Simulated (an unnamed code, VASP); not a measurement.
# SiW2 in VASP and in the unnamed code

```
CELL_PARAMETERS angstrom
0.00000 3.70293 3.70293
3.70293 0.00000 3.70293
3.70293 3.70293 0.00000
ATOMIC_POSITIONS crystal
Si 0.50000 0.50000 0.50000
Si 0.75000 0.75000 0.75000
W 0.12500 0.12500 0.12500
W 0.62500 0.12500 0.12500
W 0.12500 0.12500 0.62500
W 0.12500 0.62500 0.12500
```

Alike in both runs: task relaxation of cell and atoms; functional PBE; k mesh 10 × 10 × 10; occupations gaussian, width 0.1 eV; no spin polarisation.

|  | VASP | unnamed code |
| --- | --- | --- |
| version | VASP 6.6.1 | unnamed code |
| potentials or method | VASP PAW PBE potentials, release 64 (Si, W_sv) | scalar-relativistic, plane waves, PAW |
| plane-wave cutoff (eV) | 600 | 420 |
| valence electrons in the cell | 64 | 64 |

VASP gave:

* gap on the k mesh at the Fermi level, each at its own relaxed structure (eV): none
* relaxed volume (Å³/atom): 16.95
* relaxed length of the cell vector where the two differ most in proportion (Å): 5.239

Question: Which values does the unnamed code return?

Answer: gap on the k mesh at the Fermi level, each at its own relaxed structure (eV): none; relaxed volume (Å³/atom): 16.90; relaxed length of the cell vector where the two differ most in proportion (Å): 5.234.

A gap of «none» marks a metal or a gap that the smearing closes.

Spin-orbit coupling is off throughout.

Cost of the runs:

|  | VASP | unnamed code |
| --- | --- | --- |
| wall time | not given | 57 s |
| run on | 1 core | 1 thread |
| processor | Intel Xeon 8259CL | Intel Xeon Platinum 8259CL (Skylake/Cascade Lake) |
| launch command | `mpirun -np 1 vasp_std > vasp.out` | `dft run input.yaml --threads 1 --pin off --max-ram 2560MiB --backend cpu --events-out ev --progress --plain --runs-dir out` |

Each run was timed once on a host shared with other jobs, which can slow it. The unnamed code's time covers its whole relaxation, of 4 steps. The unnamed code was a development build. These times show the scale of the cost.
